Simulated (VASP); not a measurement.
# Si16C16F (a cell with a defect) in VASP: notebook

Si16C16F (a cell with a defect) is run at these levels: PBE; tasks: single point.

Everything below comes from runs of VASP 6.6.1. Logs are shortened: lines on timing, memory, paths and dates and some standing lists are left out, and cuts for length are marked.

## Step 1: The cell of the first run

The cell holds a defect, 33 atoms: a = 6.188 Å, b = 6.188 Å, c = 10.129 Å, α = 90.00°, β = 90.00°, γ = 120.00°.

## Step 2: Single point, PBE

File INCAR:

```
SYSTEM = Si16C16F
  PREC = Accurate
  ENCUT = 520
  EDIFF = 1E-6
  ISMEAR = -1
  SIGMA = 0.01
  LREAL = Auto
  LASPH = .TRUE.
  NELM = 120
  ALGO = Normal
  ISIF = 2
  LWAVE = .FALSE.
  LCHARG = .TRUE.
  GGA = PE
  LELF = .TRUE.
  LVHAR = .TRUE.
  NELECT = 136.0
  NBANDS = 90
  GGA_COMPAT = .FALSE.
```

File KPOINTS:

```
Automatic mesh
0
G
  1 1 1
  0 0 0
```

File POSCAR:

```
Si16C16F
1.0
    6.1879230300      0.0000000600      0.0000000000
   -3.0939615600      5.3588985100      0.0000000000
    0.0000000000      0.0000000000     10.1287833600
Si C F
16 16 1
Direct
    0.3337696734      0.1671600131      0.9444143795
    0.1669301553      0.3340028802      0.4366119492
    0.0018947940      0.0011723223      0.6882485980
    0.0032016362      0.0018802427      0.1887501434
    0.3361059948      0.6683583877      0.9374909072
    0.1669625857      0.8334752332      0.4366018989
    0.0004429221      0.5004933837      0.6797564610
    0.0004557371      0.5005207327      0.1868782886
    0.8325977630      0.1647955700      0.9374878897
    0.6674755295      0.3340128829      0.4366172909
    0.4997092709      0.0012429230      0.6882313001
    0.4991446297      0.0018944822      0.1887423358
    0.8325604307      0.6683624627      0.9375096729
    0.6671121668      0.8338344890      0.4385178457
    0.4996802232      0.4990086371      0.6882272344
    0.4990966640      0.4978019556      0.1887545925
    0.3337686793      0.1671515975      0.7524793165
    0.1669928416      0.3339670582      0.2496061883
    0.0018774045      0.0011877786      0.4988617318
    0.0102273520      0.0054034681      0.0050818881
    0.3232273153      0.6619097985      0.7414524218
    0.1670533298      0.8335948419      0.2495935518
    0.0004398262      0.5004930098      0.4926953712
    0.0003978262      0.5005248947     -0.0006056137
    0.8390703298      0.1776719421      0.7414420956
    0.6674149149      0.3340059595      0.2496126545
    0.4997552541      0.0012298175      0.4988627345
    0.4955829069      0.0054010835      0.0050468577
    0.8389860243      0.6618106553      0.7414644368
    0.6671385939      0.8338717832      0.2491575411
    0.4997272739      0.4990758641      0.4988621978
    0.4954892904      0.4907271237      0.0050810574
   -0.3328378491     -0.1661487052      0.8684254399
```

Potentials or basis: VASP PAW PBE potentials, release 64 (Si, C, F).

Command:

```sh
$ cat potpaw_PBE.64/Si/POTCAR potpaw_PBE.64/C/POTCAR potpaw_PBE.64/F/POTCAR > POTCAR
$ mpirun -np 1 vasp_gam > vasp.out
```

OUTCAR:

```text
SYSTEM = Si16C16F
   PREC = Accurate
   ENCUT = 520
   EDIFF = 1E-6
   ISMEAR = -1
   LREAL = Auto
   LASPH = .TRUE.
   NELM = 120
   ISIF = 2
   GGA = PE
   NELECT = 136.0

 ion  position               nearest neighbor table
   1  0.334  0.167  0.944-  20 1.84  28 1.84  32 1.84  17 1.94   4 3.04  12 3.04  16 3.04   5 3.09
                             9 3.09  13 3.09  13 3.09   9 3.09   5 3.09   3 3.15  11 3.15  15 3.15
   2  0.167  0.334  0.437-  23 1.87  31 1.89  19 1.89  18 1.89   7 3.04   4 3.08  16 3.08   6 3.09
                            10 3.09  14 3.09  14 3.09   8 3.10  10 3.10   6 3.10  15 3.11   3 3.11
   3  0.002  0.001  0.688-  17 1.89  25 1.90  29 1.90  19 1.92  11 3.08  15 3.08  13 3.09   9 3.09
                             7 3.09   7 3.10  14 3.10  15 3.11  11 3.11   6 3.11   2 3.11   1 3.15
   4  0.003  0.002  0.189-  20 1.86  18 1.88  22 1.88  30 1.90   1 3.04  16 3.07  12 3.07   2 3.08
                             6 3.08   8 3.09   8 3.09  14 3.11  13 3.11   9 3.11  12 3.12  16 3.12
   5  0.336  0.668  0.937-  24 1.91  33 1.91  32 1.93  28 1.93  21 1.99  13 3.07   9 3.07  11 3.09
                            15 3.09   1 3.09   1 3.09   8 3.10  12 3.11  16 3.11   9 3.12  13 3.12
   6  0.167  0.833  0.437-  23 1.87  27 1.89  19 1.89  22 1.89   7 3.04   4 3.08  12 3.08   2 3.09
                            10 3.09  14 3.09  14 3.09   8 3.10  10 3.10   2 3.10  11 3.11   3 3.11
   7  0.000  0.500  0.680-  29 1.84  21 1.84  25 1.84  23 1.89  10 3.04   2 3.04   6 3.04   3 3.09
                            15 3.10  11 3.10  11 3.10  15 3.10   3 3.10
   8  0.000  0.501  0.187-  26 1.89  22 1.89  18 1.89  24 1.90  12 3.09   4 3.09  16 3.09  16 3.09
                             4 3.09  12 3.09   6 3.10   2 3.10  10 3.10   5 3.10  13 3.10   9 3.10
   9  0.833  0.165  0.937-  24 1.91  33 1.91  28 1.93  20 1.93  25 1.99  13 3.07   5 3.07   3 3.09
                            11 3.09   1 3.09   1 3.09   8 3.10  12 3.11   4 3.11   5 3.12  13 3.12
  10  0.667  0.334  0.437-  23 1.87  27 1.89  31 1.89  26 1.89   7 3.04  12 3.08  16 3.08   2 3.09
                             6 3.09  14 3.09  14 3.09   8 3.10   6 3.10   2 3.10  11 3.11  15 3.11
  11  0.500  0.001  0.688-  17 1.89  21 1.90  25 1.90  27 1.92   3 3.08  15 3.08   9 3.09   5 3.09
                             7 3.10   7 3.10  14 3.10  15 3.11   3 3.11  10 3.11   6 3.11   1 3.15
  12  0.499  0.002  0.189-  28 1.86  22 1.88  26 1.88  30 1.90   1 3.04  16 3.07   4 3.07  10 3.08
                             6 3.08   8 3.09   8 3.09  14 3.11   9 3.11   5 3.11   4 3.12  16 3.12
  13  0.833  0.668  0.938-  24 1.90  33 1.91  20 1.93  32 1.93  29 1.99   9 3.07   5 3.07   3 3.09
                            15 3.09   1 3.09   1 3.09   8 3.10  16 3.11   4 3.11   5 3.12   9 3.12
  14  0.667  0.834  0.439-  27 1.90  31 1.90  19 1.90  30 1.92   6 3.09   2 3.09  10 3.09  10 3.09
                             2 3.09   6 3.09  11 3.10  15 3.10   3 3.10  16 3.11  12 3.11   4 3.11
  15  0.500  0.499  0.688-  17 1.89  29 1.90  21 1.90  31 1.92  11 3.08   3 3.08   5 3.09  13 3.09
                             7 3.10   7 3.10  14 3.10   3 3.11  11 3.11   2 3.11  10 3.11   1 3.15
  16  0.499  0.498  0.189-  32 1.86  18 1.88  26 1.88  30 1.90   1 3.04   4 3.07  12 3.07   2 3.08
                            10 3.08   8 3.09   8 3.09  14 3.11  13 3.11   5 3.11  12 3.12   4 3.12
  17  0.334  0.167  0.752-  11 1.89  15 1.89   3 1.89   1 1.94
  18  0.167  0.334  0.250-   4 1.88  16 1.88   2 1.89   8 1.89
  19  0.002  0.001  0.499-   6 1.89   2 1.89  14 1.90   3 1.92
  20  0.010  0.005  0.005-   1 1.84   4 1.86   9 1.93  13 1.93
  21  0.323  0.662  0.741-   7 1.84  11 1.90  15 1.90   5 1.99
  22  0.167  0.834  0.250-  12 1.88   4 1.88   6 1.89   8 1.89
[... 213 lines left out ...]
   AEXX    =    0.0000 exact exchange contribution
   IVDW    =     0    specifies the selected vdW correction
   LEPSILON=     F    determine dielectric tensor
   LRPA    =     F    only Hartree local field effects (RPA)
 non-spin polarized calculation
  energy-cutoff  :      520.00
  volume of cell :      335.88
 maximum number of plane-waves:      4519
 NGX is ok and might be reduce to    48

 number of electron     136.0000003 magnetization

 Free energy of the ion-electron system (eV)
  ---------------------------------------------------
  ext. energy  EPLUGINS =         0.00000000
  ---------------------------------------------------
  free energy    TOTEN  =      -213.01117059 eV

  energy without entropy =     -213.01117059  energy(sigma->0) =     -213.01117059

 E-fermi :   8.8431     XC(G=0): -11.3650

 val. band max:        8.5564841441   @ k =   0.0000   0.0000   0.0000
 cond. band min:      10.3962960052   @ k =   0.0000   0.0000   0.0000
 fundamental gap:      1.8398118611
 Fermi energy:         8.8430536149

 k-point     1 :       0.0000    0.0000    0.0000
  band No.  band energies     occupation
      1     -17.4229      2.00000
      2      -7.0269      2.00000
      3      -5.9625      2.00000
      4      -5.5211      2.00000
      5      -3.9420      2.00000
      6      -3.9416      2.00000
[... 72 lines left out ...]
     79      12.8701      0.00000
     80      13.1395      0.00000
 [bands above 80 left out]

------------------------ aborting loop because EDIFF is reached ----------------------------------------

  FORCE on cell =-STRESS in cart. coord.  units (eV):
  Direction    XX          YY          ZZ          XY          YZ          ZX
  --------------------------------------------------------------------------------------
  -------------------------------------------------------------------------------------
  Total       41.2207272     41.1982523      8.6904175     -0.0057926      0.0031215     -0.0040722
  in kB      196.6294261    196.5222171     41.4546737     -0.0276318      0.0148899     -0.0194250
  external PRESSURE =     144.8687723 kB  Pullay stress =       0.0000000 kB

 VOLUME and BASIS-vectors are now :
 -----------------------------------------------------------------------------
  energy-cutoff  :      520.00
  volume of cell :      335.88
      direct lattice vectors                 reciprocal lattice vectors
     6.187923030  0.000000060  0.000000000     0.161605112  0.093302757  0.000000000
    -3.093961560  5.358898510  0.000000000    -0.000000002  0.186605511  0.000000000
     0.000000000  0.000000000 10.128783360     0.000000000  0.000000000  0.098728541

 POSITION                                       TOTAL-FORCE (eV/Angst)
 -----------------------------------------------------------------------------------
      1.54815      0.89579      9.56577        -0.000070      0.003414      0.016634
     -0.00044      1.78989      4.42235        -0.004237      0.000428      0.004131
      0.00810      0.00628      6.97112        -0.003381     -0.000338      0.002626
      0.01399      0.01008      1.91181         0.002891      0.001696      0.006146
      0.01192      3.58166      9.49564        -0.033766     -0.018673      0.016299
     -1.54559      4.46651      4.42225        -0.001957     -0.004894      0.005026
[... 25 lines left out ...]
      1.54776      2.62976      0.05146         0.002554      0.003098     -0.007966
      1.54844      4.46852      8.79609        -0.000592     -0.000725     -0.039095
 -----------------------------------------------------------------------------------
    total drift:                               -0.015860     -0.028343     -0.019653

  FREE ENERGIE OF THE ION-ELECTRON SYSTEM (eV)
  ---------------------------------------------------
  free  energy   TOTEN  =      -213.0111705861 eV

  energy  without entropy=     -213.0111705861  energy(sigma->0) =     -213.01117059
```

stdout:

```text
POSCAR found type information on POSCAR SiC F
 POSCAR found :  3 types and      33 ions
 scaLAPACK will be used
 LDA part: xc-table for (Slater+PW92), standard interpolation
 POSCAR, INCAR and KPOINTS ok, starting setup
 FFT: planning ... GRIDC
 FFT: planning ... GRID_SOFT
 FFT: planning ... GRID
 WAVECAR not read
 entering main loop
 the old and the new charge density differ
 old charge density:   135.00000 new  136.00000
    0.377E+01
```

It took 87 s on 1 thread of Intel Xeon 8481C, shared host; peak memory 0.4 GiB.

Results:

```yaml
Free_energy: -213.0112 eV
Largest_force: 0.049 eV/Å
```

Forces in eV/Å, atoms in the order of the input:
```
Si   0.000  0.003  0.017
Si  -0.004  0.000  0.004
Si  -0.003  0.000  0.003
Si   0.003  0.002  0.006
Si  -0.034 -0.019  0.016
Si  -0.002 -0.005  0.005
Si   0.000 -0.004  0.007
Si   0.002  0.000 -0.002
Si  -0.001  0.046  0.016
Si   0.003  0.003  0.003
Si   0.006 -0.003  0.007
Si  -0.004  0.002  0.004
Si   0.034 -0.022  0.014
Si   0.002  0.001  0.007
Si   0.000  0.006  0.008
Si  -0.001  0.000  0.006
C   -0.002 -0.002 -0.008
C   -0.002 -0.001 -0.001
C   -0.008 -0.003 -0.005
C    0.000 -0.006 -0.009
C    0.005  0.002 -0.003
C   -0.002  0.000  0.000
C    0.002  0.001 -0.012
C    0.004 -0.001 -0.001
C   -0.003  0.005 -0.005
C   -0.003 -0.006 -0.005
C    0.005 -0.007 -0.006
C    0.000 -0.002 -0.001
C    0.001  0.005 -0.005
C    0.002 -0.001 -0.005
C   -0.001  0.003 -0.007
C    0.003  0.003 -0.008
F   -0.001 -0.001 -0.039
```

Caveat: the k points lie up to 1.17 Å⁻¹ apart, too coarse for converged energies, forces and pressures; the cell carries a net charge on a neutralising background, which shifts energy and pressure; the cell is charged against a uniform background, so pressure and absolute levels hang on convention.

## Step 3: Single point, PBE

INCAR: that of step 2 with these lines changed.

```diff
@@ -12,6 +12,4 @@
   LWAVE = .FALSE.
-  LCHARG = .TRUE.
+  LCHARG = .FALSE.
   GGA = PE
-  LELF = .TRUE.
-  LVHAR = .TRUE.
   NELECT = 136.0
```

File KPOINTS:

```
regular mesh
0
G
  1 1 1
  0 0 0
```

File POSCAR:

```
Si16C16F
1.0
    6.1879230300      0.0000000600      0.0000000000
   -3.0939615600      5.3588985100      0.0000000000
    0.0000000000      0.0000000000     10.1287833600
Si C F
16 16 1
Direct
    0.3321319986      0.1680800594      0.9373671706
    0.1666139380      0.3335853416      0.4384012218
   -0.0007978419     -0.0012194670      0.6881273646
   -0.0014173646     -0.0024885711      0.1886416100
    0.3321175027      0.6645582060      0.9373685528
    0.1670092267      0.8337864547      0.4364938851
   -0.0007858556      0.5009807510      0.6881108769
   -0.0014235522      0.5016284587      0.1886495082
    0.8356631280      0.1680990876      0.9373694414
    0.6664118984      0.3331904787      0.4364963533
    0.4999428375      0.0002552707      0.6796291080
    0.4999513642      0.0002522851      0.1867208462
    0.8332994974      0.6669142816      0.9443378992
    0.6664144205      0.8337838367      0.4365040541
    0.5014209065      0.5009971667      0.6881336832
    0.5026872007      0.5016189362      0.1886394379
    0.3385329665      0.1616645619      0.7413458984
    0.1666127451      0.3335868344      0.2490593303
   -0.0007589851     -0.0011604997      0.4987382808
   -0.0049146609     -0.0095112829      0.0049462999
    0.3385382432      0.6774481683      0.7413205252
    0.1668905187      0.8337284204      0.2494967964
   -0.0007572904      0.5009596646      0.4987242614
   -0.0049283371      0.5051426138      0.0049731541
    0.8227455552      0.1616542931      0.7413128244
    0.6664742112      0.3333125187      0.2494964015
    0.4999384126      0.0002567636      0.4925636005
    0.4999806428      0.0002442610     -0.0007276293
    0.8332922252      0.6669142816      0.7523792078
    0.6664794173      0.8337179649      0.2494951180
    0.5013599421      0.5009579795      0.4987435135
    0.5097147272      0.5051237609      0.0049378092
    0.1665709417      0.3336105333      0.8683240314
```

Potentials or basis: VASP PAW PBE potentials, release 64 (Si, C, F).

Command:

```sh
$ cat potpaw_PBE.64/Si/POTCAR potpaw_PBE.64/C/POTCAR potpaw_PBE.64/F/POTCAR > POTCAR
$ mpirun -np 1 vasp_gam > vasp.out
```

OUTCAR:

```text
SYSTEM = Si16C16F
   PREC = Accurate
   ENCUT = 520
   EDIFF = 1E-6
   ISMEAR = -1
   LREAL = Auto
   LASPH = .TRUE.
   NELM = 120
   ISIF = 2
   GGA = PE
   NELECT = 136.0

 ion  position               nearest neighbor table
   1  0.332  0.168  0.937-  28 1.91  33 1.91  32 1.93  20 1.93  17 1.99   9 3.07   5 3.07  15 3.09
                             3 3.09  13 3.09  13 3.09  12 3.10  16 3.11   4 3.11   5 3.12   9 3.12
   2  0.167  0.334  0.438-  23 1.90  19 1.90  31 1.90  18 1.92  10 3.09   6 3.09  14 3.09  14 3.09
                             6 3.09  10 3.09   7 3.10   3 3.10  15 3.10   8 3.11   4 3.11  16 3.11
   3  0.999  0.999  0.688-  29 1.89  25 1.90  17 1.90  19 1.92  15 3.08   7 3.08   9 3.09   1 3.09
                            11 3.10  11 3.10   2 3.10   7 3.11  15 3.11  14 3.11   6 3.11  13 3.15
[... 365 lines left out ...]
  external PRESSURE =     144.8703821 kB  Pullay stress =       0.0000000 kB

 VOLUME and BASIS-vectors are now :
 -----------------------------------------------------------------------------
  energy-cutoff  :      520.00
  volume of cell :      335.88
      direct lattice vectors                 reciprocal lattice vectors
     6.187923030  0.000000060  0.000000000     0.161605112  0.093302757  0.000000000
    -3.093961560  5.358898510  0.000000000    -0.000000002  0.186605511  0.000000000
     0.000000000  0.000000000 10.128783360     0.000000000  0.000000000  0.098728541

 POSITION                                       TOTAL-FORCE (eV/Angst)
 -----------------------------------------------------------------------------------
      1.53517      0.90072      9.49439         0.030081     -0.016894      0.016666
     -0.00111      1.78765      4.44047         0.000448     -0.000374      0.004262
      3.09280      5.35236      6.96989         0.001515      0.003751      0.002822
      3.09289      5.34556      1.91071         0.000126      0.002641      0.004772
     -0.00100      3.56130      9.49440        -0.001207      0.038851      0.017014
     -1.54626      4.46818      4.42115        -0.002090     -0.001756      0.002526
[... 25 lines left out ...]
      1.59124      2.70691      0.05001         0.000206     -0.003342     -0.002010
     -0.00145      1.78778      8.79507         0.000781     -0.000316     -0.042090
 -----------------------------------------------------------------------------------
    total drift:                                0.006747     -0.000940     -0.018848

  FREE ENERGIE OF THE ION-ELECTRON SYSTEM (eV)
  ---------------------------------------------------
  free  energy   TOTEN  =      -213.0112165749 eV

  energy  without entropy=     -213.0112165749  energy(sigma->0) =     -213.01121657
```

stdout:

```text
POSCAR found type information on POSCAR SiC F
 POSCAR found :  3 types and      33 ions
 scaLAPACK will be used
 LDA part: xc-table for (Slater+PW92), standard interpolation
 POSCAR, INCAR and KPOINTS ok, starting setup
 FFT: planning ... GRIDC
 FFT: planning ... GRID_SOFT
 FFT: planning ... GRID
 WAVECAR not read
 entering main loop
 the old and the new charge density differ
 old charge density:   135.00000 new  136.00000
    0.377E+01
```

Wall time 1.9 min (1 thread of Intel Xeon 8481C, shared host); peak memory 0.4 GiB.

Results:

- Free energy: -213.0112 eV
- Largest force: 0.042 eV/Å

Forces in eV/Å, atoms in the order of the input:
```
Si   0.030 -0.017  0.017
Si   0.000  0.000  0.004
Si   0.002  0.004  0.003
Si   0.000  0.003  0.005
Si  -0.001  0.039  0.017
Si  -0.002 -0.002  0.003
Si   0.002 -0.001  0.003
Si   0.002 -0.001  0.005
Si  -0.034 -0.018  0.017
Si   0.000  0.002  0.002
Si  -0.002  0.000  0.009
Si   0.001 -0.001  0.008
Si  -0.001  0.000  0.010
Si   0.003 -0.002  0.002
Si  -0.002 -0.003  0.002
Si  -0.002 -0.002  0.004
C    0.003 -0.001 -0.005
C   -0.002  0.002 -0.011
C    0.000  0.003  0.000
C    0.002  0.003 -0.003
C    0.002  0.003 -0.005
C    0.002  0.004 -0.005
C    0.007 -0.003  0.001
C    0.000 -0.002 -0.002
C   -0.001 -0.002 -0.004
C   -0.003 -0.002 -0.004
C    0.001 -0.001 -0.008
C   -0.003  0.003 -0.006
C    0.001  0.000 -0.010
C   -0.001  0.000 -0.005
C   -0.004 -0.003  0.000
C    0.000 -0.003 -0.002
F    0.001  0.000 -0.042
```

Levels at points of the mesh, in eV from the Fermi level:
```
           k point  band 64  band 65  band 66  band 67  band 68  band 69  band 70  band 71  band 72  band 73
(0.00, 0.00, 0.00)    -1.04    -1.03    -0.32    -0.32    -0.29     1.55     1.58     1.58     1.78     1.78
```

Caveat: the k points lie up to 1.17 Å⁻¹ apart, too coarse for converged energies, forces and pressures; the cell carries a net charge on a neutralising background, which shifts energy and pressure; the cell is charged against a uniform background, so pressure and absolute levels hang on convention.
